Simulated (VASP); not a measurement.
Here is a VASP 6.6.1 calculation.

The input INCAR:

```
ALGO = Normal
EDIFF = 1E-6
ENCUT = 500
GGA = PE
GGA_COMPAT = False
ISIF = 2
ISMEAR = -1
LASPH = True
LCHARG = True
LELF = True
LREAL = False
LVHAR = True
LWAVE = False
NBANDS = 15
NELM = 120
PREC = Accurate
SIGMA = 0.05
```

The input KPOINTS:

```
k-points
0
Gamma
  11 11 11
```

Contents of POSCAR:

```
Al2Pt
1.0
    0.0000000000      2.9735292328      2.9735292328
    2.9735292328      0.0000000000      2.9735292328
    2.9735292328      2.9735292328      0.0000000000
Al Pt
2 1
Direct
    0.2500000000      0.2500000000      0.2500000000
    0.7500000000      0.7500000000      0.7500000000
    0.0000000000      0.0000000000      0.0000000000
```

Potentials or basis: VASP PAW PBE potentials, release 64 (Al, Pt).

The run is started by

```console
$ cat potpaw_PBE.64/Al/POTCAR potpaw_PBE.64/Pt/POTCAR > POTCAR
$ mpirun -np 1 vasp_std > vasp.out
```

Q: Predict the pressure.

A: -0.2 GPa.

Q: Predict the band gap on the k mesh.

A: Zero (bands 8 and 9 overlap by 5.28 eV).

Caveat: spin-orbit coupling is left out, which moves the levels of the heavy elements.

Timing: the PBE single point behind this (3 atoms in its input) took 34 s (wall time) on one MPI rank of AMD EPYC 7R13 (Zen 3). The host was shared with other jobs, which can slow a run.
